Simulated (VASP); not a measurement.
Wanted: the native input for a VASP 6.6.1 run.

* Task: single point
* Functional: PBE
* Potentials or basis: VASP PAW PBE potentials, release 64 (Co)
* Cutoff: 520 eV
* k mesh: 20 × 20 × 12
* Occupations: gaussian, width 0.05 eV
* Spin: no spin polarisation
* Dipole correction: no
* Further INCAR settings: ALGO = Fast; EDIFF = 1e-07; NBANDS = 16

The structure of Co lies in POSCAR:

```
Co
1.0
    2.4937131652      0.0000000000      0.0000000000
   -1.2468565826      2.1596189508      0.0000000000
    0.0000000000      0.0000000000      4.0300901819
Co
2
Direct
    0.3333333333      0.6666666667      0.2500000000
    0.6666666667      0.3333333333      0.7500000000
```

These files were run (other wordings do the same):

INCAR

```
SYSTEM = Co
PREC = Accurate
ENCUT = 520
EDIFF = 1E-7
ISMEAR = 0
SIGMA = 0.05
LREAL = .FALSE.
LASPH = .TRUE.
NELM = 100
ALGO = Fast
ISIF = 2
LWAVE = .FALSE.
LCHARG = .TRUE.
GGA = PE
LELF = .TRUE.
LVHAR = .TRUE.
NBANDS = 16
```

KPOINTS

```
Automatic mesh
0
G
  20 20 12
  0 0 0
```

Potentials or basis: VASP PAW PBE potentials, release 64 (Co).

Launch:

```sh
$ cat potpaw_PBE.64/Co/POTCAR > POTCAR
$ mpirun -np 1 vasp_std > vasp.out
```

Results of the run:

| Property | Result |
| --- | --- |
| Pressure | -11.8 GPa |
| Band gap on the k mesh | zero (bands 9 and 10 overlap by 1.42 eV) |

Caveat: the cell stands under tension; the run has no spin polarisation.

Run time: 110 s on 1 thread of Intel(R) Xeon(R) Platinum 8259CL CPU @ 2.50GHz (Skylake/Cascade Lake), with other jobs on the host, peak memory 0.21 GiB.
